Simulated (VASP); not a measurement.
Input of a VASP 6.6.1 run:

Contents of INCAR:

```
SYSTEM = Ca3AsP
PREC     = Accurate       ! precision mode
ENCUT    = 500            ! plane-wave cutoff, eV
EDIFF    = 1E-7           ! SCF threshold, eV
ISMEAR   = 0              ! smearing method
SIGMA    = 0.01           ! smearing width, eV
LREAL    = .False.        ! projectors in reciprocal space
LASPH    = .True.         ! aspherical terms in the spheres
NELM     = 120            ! most SCF steps
ALGO     = Normal         ! electronic algorithm
ISIF     = 3              ! what is computed and relaxed
LWAVE    = .False.        ! write WAVECAR
LCHARG   = .False.        ! write CHGCAR
GGA      = CA             ! functional
IBRION   = 2              ! ionic algorithm
NSW      = 80             ! ionic steps
EDIFFG   = -0.01          ! ionic threshold
GGA_COMPAT= .False.      
NELMIN   = 4
```

KPOINTS

```
Automatic mesh
0
Gamma
  4 4 4
  0 0 0
```

POSCAR

```
Ca3AsP
1.0
    5.3338990000      0.0000000000      0.0000000000
    0.0000000000      5.3338990000      0.0000000000
    0.0000000000      0.0000000000      5.3338990000
Ca P As
3 1 1
Direct
    0.0000000000      0.5000000000      0.5000000000
    0.5000000000      0.0000000000      0.5000000000
    0.5000000000      0.5000000000      0.0000000000
    0.5000000000      0.5000000000      0.5000000000
    0.0000000000      0.0000000000      0.0000000000
```

Potentials or basis: VASP PAW LDA potentials, release 64 (Ca_sv, P, As).

The run is started by

```sh
$ cat potpaw_LDA.64/Ca_sv/POTCAR potpaw_LDA.64/P/POTCAR potpaw_LDA.64/As/POTCAR > POTCAR
$ mpirun -np 1 vasp_std > vasp.out
```

Q: Predict the relaxed cell.

A: a = 5.210 Å, b = 5.210 Å, c = 5.210 Å, α = 90.00°, β = 90.00°, γ = 90.00°.

Q: Predict the band gap on the k mesh.

A: 0.19 eV.

The path:
| step | energy change (eV) | largest force (eV/Å) | pressure (GPa) | volume (Å³) |
| --- | --- | --- | --- | --- |
| 1 | 0.0000 | 0.0000 | -2.76 | 151.75 |
| 2 | -0.0934 | 0.0000 | 0.27 | 140.57 |
| 3 | -0.0941 | 0.0000 | 0.00 | 141.41 |

Caveat: semilocal functionals underestimate gaps, and a narrow one can read as zero.

Timing: the LDA cell relaxation behind this (5 atoms in its input) took 96 s of wall time on one MPI rank of Intel Xeon 8481C. The host was shared with other jobs, which can slow a run.
